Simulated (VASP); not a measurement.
Wanted: the native input for a VASP 6.6.1 run.

| Item | Value |
| --- | --- |
| Task | single point |
| Functional | r2SCAN |
| Potentials or basis | VASP PAW PBE potentials, release 64 (In_d, O) |
| Cutoff | 660 eV |
| k mesh | 6 × 6 × 1 |
| Occupations | gaussian, width 0.1 eV |
| Spin | no spin polarisation |
| Dipole correction | no |
| Further INCAR settings | ALGO = Normal; EDIFF = 1e-06; NBANDS = 27 |

InO, a slab with vacuum:

```
CELL_PARAMETERS angstrom
3.45361 0.00000 0.00000
-1.72681 2.99092 0.00000
0.00000 0.00000 15.87710
ATOMIC_POSITIONS crystal
In 0.66667 0.33333 0.59002
In 0.66667 0.33333 0.40998
O 0.00000 0.00000 0.63987
O 0.00000 0.00000 0.36013
```

These files were run (other wordings do the same):

POSCAR

```
InO
1.0
    3.4536138013      0.0000000000      0.0000000000
   -1.7268069007      2.9909172868      0.0000000000
    0.0000000000      0.0000000000     15.8771000000
In O
2 2
Direct
    0.6666666700      0.3333333300      0.5900210000
    0.6666666700      0.3333333300      0.4099790000
    0.0000000000      0.0000000000      0.6398670000
    0.0000000000      0.0000000000      0.3601330000
```

INCAR.step1

```
SYSTEM = InO
ALGO     = Normal         ! electronic algorithm
EDIFF    = 1E-5           ! SCF threshold, eV
ENCUT    = 660            ! plane-wave cutoff, eV
GGA      = PE             ! functional
GGA_COMPAT= .False.      
ISMEAR   = 0              ! smearing method
LASPH    = .True.         ! aspherical terms in the spheres
LCHARG   = .False.        ! write CHGCAR
LREAL    = .False.        ! projectors in reciprocal space
LWAVE    = .True.         ! write WAVECAR
NBANDS   = 27             ! bands
NELM     = 120            ! most SCF steps
PREC     = Accurate       ! precision mode
SIGMA    = 0.1            ! smearing width, eV
```

INCAR.step2

```
SYSTEM = InO
ALGO     = Normal         ! electronic algorithm
EDIFF    = 1E-6           ! SCF threshold, eV
ENCUT    = 660            ! plane-wave cutoff, eV
GGA_COMPAT= .False.      
ISIF     = 2              ! what is computed and relaxed
ISMEAR   = 0              ! smearing method
ISTART   = 1            
LASPH    = .True.         ! aspherical terms in the spheres
LCHARG   = .False.        ! write CHGCAR
LMIXTAU  = .True.       
LREAL    = .False.        ! projectors in reciprocal space
LWAVE    = .False.        ! write WAVECAR
METAGGA  = R2SCAN         ! meta-GGA
NBANDS   = 27             ! bands
NELM     = 120            ! most SCF steps
PREC     = Accurate       ! precision mode
SIGMA    = 0.1            ! smearing width, eV
```

KPOINTS

```
k-points
0
Gamma
  6 6 1
  0 0 0
```

Potentials or basis: VASP PAW PBE potentials, release 64 (In_d, O).

Launch:

```console
$ cat potpaw_PBE.64/In_d/POTCAR potpaw_PBE.64/O/POTCAR > POTCAR
$ cp INCAR.step1 INCAR
$ mpirun -np 1 vasp_std > vasp.out
$ cp INCAR.step2 INCAR
$ mpirun -np 1 vasp_std > vasp.out
```

It gave:

```yaml
Largest_force: 0.347 eV/Å
Band_gap_on_the_k_mesh: 0.71 eV (least direct gap 1.44 eV)
```

Caveat: there is no dipole correction, which matters where the two faces differ; the PAW data sets were made with another functional, which shifts forces and pressure a little; spin-orbit coupling is left out, which moves the levels of the heavy elements.

Run time: 5.3 min on 1 thread of Intel Xeon 8481C, with other jobs on the host, peak memory 0.41 GiB.
